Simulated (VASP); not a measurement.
Here is a VASP 6.6.1 calculation.

Contents of INCAR:

```
  PREC = Accurate
  ENCUT = 400
  EDIFF = 1E-6
  ISMEAR = 0
  SIGMA = 0.02
  LREAL = False
  LASPH = True
  NELM = 120
  ALGO = Normal
  ISIF = 2
  LWAVE = False
  LCHARG = True
  GGA = PE
  LELF = True
  LVHAR = True
  NBANDS = 86
  NELECT = 144.0
  GGA_COMPAT = False
```

KPOINTS

```
Automatic mesh
0
Gamma
  3 3 3
```

The input POSCAR:

```
ZnIn7P8
1.0
    0.0000000000      5.9597881066     -5.9597881066
    5.9597881066      5.9597881066      0.0000000000
    5.9597881066      0.0000000000     -5.9597881066
Zn In P
1 7 8
Direct
   -0.0020919157      0.0003719260      0.5020296511
    0.0028451758      0.4956232781      0.5065721114
    0.4937757783      0.0046928684      0.5064844434
    0.4937176936      0.4958275587      0.5064868779
    0.0028414144      0.0047955445      0.9973981670
    0.0028399582      0.4956954335      0.9974286084
    0.4937671482      0.0046956542      0.9975666024
    0.4981662328      0.5002567529      1.0020432998
    0.1175253205      0.1195065530      0.1441886437
    0.1216030507      0.6257910074      0.1275629735
    0.6238277620      0.1236446299      0.1275189501
    0.6238282319      0.6257354403      0.1275190172
    0.1175399877      0.1194414748      0.6212025722
    0.1174815480      0.6425065112      0.6212313532
    0.6402199793      0.1196050950      0.6213375884
    0.6238287445      0.6257313510      0.6254358351
```

Potentials or basis: VASP PAW PBE potentials, release 64 (Zn, In_d, P).

Run with:

```bash
$ cat potpaw_PBE.64/Zn/POTCAR potpaw_PBE.64/In_d/POTCAR potpaw_PBE.64/P/POTCAR > POTCAR
$ mpirun -np 1 vasp_std > vasp.out
```

Question: Predict the largest force.

Answer: 0.007 eV/Å.

Forces in eV/Å, atoms in the order of the input:
```
Zn  -0.002  0.002 -0.003
In   0.000  0.000  0.001
In   0.002 -0.001  0.001
In   0.000 -0.002  0.001
In   0.000  0.000  0.000
In   0.000  0.000  0.001
In   0.000  0.000  0.003
In  -0.001  0.001 -0.001
P    0.003 -0.003 -0.003
P    0.000  0.000  0.000
P   -0.001  0.000  0.000
P    0.000  0.000  0.000
P   -0.002 -0.003  0.003
P    0.003  0.003  0.002
P   -0.004  0.004 -0.004
P    0.000  0.000  0.000
```

Caveat: the cell carries a net charge on a neutralising background, which shifts energy and pressure.

Run time: the PBE single point behind this (16 atoms in its input) took 8.7 min of wall time on one MPI rank of Intel Xeon Platinum 8175M (Skylake/Cascade Lake). The host was shared, so the time is rough.
